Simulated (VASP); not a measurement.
Wanted: the native input for a VASP 6.6.1 run.

```
Task                   : single point
Functional             : r2SCAN
Potentials or basis    : VASP PAW PBE potentials, release 64 (Be, Te)
Cutoff                 : 520 eV
k mesh                 : 8 × 8 × 8
Occupations            : gaussian, width 0.01 eV
Spin                   : no spin polarisation
Dipole correction      : no
Further INCAR settings : ALGO = Normal; EDIFF = 1e-07; NBANDS = 11
```

BeTe:

```
CELL_PARAMETERS angstrom
-0.10247 2.83930 2.83930
2.83930 -0.10247 2.83930
2.83930 2.83930 -0.10247
ATOMIC_POSITIONS crystal
Be 0.99832 0.99832 0.99832
Te 0.25168 0.25168 0.25168
```

This cell differs from its parent crystal: epitaxial 111 strain +4.0%.

These files were run (other wordings do the same):

POSCAR

```
BeTe
1.0
   -0.1024682790      2.8393002915      2.8393002915
    2.8393002915     -0.1024682790      2.8393002915
    2.8393002915      2.8393002915     -0.1024682790
Be Te
1 1
Direct
   -0.0016838925     -0.0016838925     -0.0016838925
    0.2516838925      0.2516838925      0.2516838925
```

INCAR.step1

```
SYSTEM = BeTe
  PREC = Accurate
  ENCUT = 520
  ISMEAR = 0
  SIGMA = 0.01
  LREAL = .False.
  LASPH = .True.
  NELM = 100
  NBANDS = 11
  GGA = PE
  ALGO = Normal
  EDIFF = 1E-4
  LWAVE = .True.
  LCHARG = .False.
```

INCAR.step2

```
SYSTEM = BeTe
  PREC = Accurate
  ENCUT = 520
  EDIFF = 1E-7
  ISMEAR = 0
  SIGMA = 0.01
  LREAL = .False.
  LASPH = .True.
  NELM = 100
  ALGO = Normal
  ISIF = 2
  LWAVE = .False.
  LCHARG = .False.
  METAGGA = R2SCAN
  LMIXTAU = .True.
  NBANDS = 11
  ISTART = 1
```

KPOINTS

```
regular mesh
0
Gamma
  8 8 8
  0 0 0
```

Potentials or basis: VASP PAW PBE potentials, release 64 (Be, Te).

Run with:

```console
$ cat potpaw_PBE.64/Be/POTCAR potpaw_PBE.64/Te/POTCAR > POTCAR
$ cp INCAR.step1 INCAR
$ mpirun -np 1 vasp_std > vasp.out
$ cp INCAR.step2 INCAR
$ mpirun -np 1 vasp_std > vasp.out
```

It gave:

```
Pressure               : -3.1 GPa
Largest force          : 0.009 eV/Å
Band gap on the k mesh : 2.23 eV (least direct gap 3.44 eV)
```

Caveat: the cell differs from its parent crystal (epitaxial 111 strain +4.0%); the cell stands under tension; the PAW data sets were made with another functional, which shifts forces and pressure a little; spin-orbit coupling is left out, which moves the levels of the heavy elements.

It took 75 s on 1 thread of Intel(R) Xeon(R) Platinum 8559C (Emerald Rapids) (shared host), peak memory 0.19 GiB.
